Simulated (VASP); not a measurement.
A run of VASP 6.6.1 is set up as follows.

File INCAR:

```
SYSTEM = Zn3BiO
ALGO = Normal ; EDIFF = 1E-6
EDIFFG = -0.01 ; ENCUT = 600
GGA = PE ; IBRION = 2
ISIF = 3 ; ISMEAR = 0
LASPH = .TRUE. ; LCHARG = .FALSE.
LREAL = .FALSE. ; LWAVE = .FALSE.
NELM = 60 ; NSW = 100
PREC = Accurate ; SIGMA = 0.1
```

The input KPOINTS:

```
k-points
0
G
  8 8 8
  0 0 0
```

POSCAR

```
Zn3BiO
1.0
    4.4250542005      0.0000000000      0.0000000000
    0.0000000000      4.4250542005      0.0000000000
    0.0000000000      0.0000000000      4.4250542005
Zn Bi O
3 1 1
Direct
    0.0000000000      0.5000000000      0.5000000000
    0.5000000000      0.0000000000      0.5000000000
    0.5000000000      0.5000000000      0.0000000000
    0.0000000000      0.0000000000      0.0000000000
    0.5000000000      0.5000000000      0.5000000000
```

Potentials or basis: VASP PAW PBE potentials, release 64 (Zn, Bi_d, O).

Run with:

```sh
$ cat potpaw_PBE.64/Zn/POTCAR potpaw_PBE.64/Bi_d/POTCAR potpaw_PBE.64/O/POTCAR > POTCAR
$ mpirun -np 1 vasp_std > vasp.out
```

Q: What does it give for the band gap on the k mesh?

A: Zero (an odd number of electrons rules out a gap without spin polarisation).

Final structure:
```xyz
5
Lattice="4.4251 0.0000 0.0000 0.0000 4.4251 0.0000 0.0000 0.0000 4.4251" Properties=species:S:1:pos:R:3 pbc="T T T"
Zn    0.0000    2.2125    2.2125
Zn    2.2125    0.0000    2.2125
Zn    2.2125    2.2125    0.0000
Bi    0.0000    0.0000    0.0000
O     2.2125    2.2125    2.2125
```

Caveat: the relaxation stopped at its first step, so nothing moved; spin-orbit coupling is left out, which moves the levels of the heavy elements.

Timing: the PBE cell relaxation behind this (5 atoms in its input) needed 60 s of wall time on one MPI rank of Intel Xeon 8481C. The host was shared, so the time is rough.
